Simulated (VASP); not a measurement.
Here is a VASP 6.6.1 calculation.

Contents of INCAR:

```
  ALGO = Fast
  EDIFF = 1E-7
  ENCUT = 520
  GGA = PE
  ISIF = 2
  ISMEAR = 0
  LASPH = T
  LCHARG = F
  LREAL = F
  LWAVE = F
  NBANDS = 44
  NELM = 100
  PREC = Accurate
  SIGMA = 0.1
```

Contents of KPOINTS:

```
k-points
0
Gamma
  9 9 8
```

Contents of POSCAR:

```
CoSn
1.0
    5.4675858674      0.0000000000      0.0000000000
   -2.7337929337      4.7350682585      0.0000000000
    0.0000000000      0.0000000000      4.3667966664
Co Sn
3 3
Direct
    0.0000000000      0.5000000000      0.0000000000
    0.5000000000      0.5000000000      0.0000000000
    0.5000000000      0.0000000000      0.0000000000
    0.6666666667      0.3333333333      0.5000000000
    0.3333333333      0.6666666667      0.5000000000
    0.0000000000      0.0000000000      0.0000000000
```

Potentials or basis: VASP PAW PBE potentials, release 64 (Co, Sn_d).

Run with:

```sh
$ cat potpaw_PBE.64/Co/POTCAR potpaw_PBE.64/Sn_d/POTCAR > POTCAR
$ mpirun -np 1 vasp_std > vasp.out
```

(1) What does it give for the band gap on the k mesh?

(2) What does it give for the pressure?

Answers

(1) zero (an odd number of electrons rules out a gap without spin polarisation).

(2) -9.7 GPa.

Caveat: the cell stands under tension; spin-orbit coupling is left out, which moves the levels of the heavy elements; the run has no spin polarisation.

The PBE single point behind this (6 atoms in its input) took 3.9 min on one MPI rank of Intel Xeon 6975P-C (Granite Rapids). The host was shared with other jobs, which can slow a run.
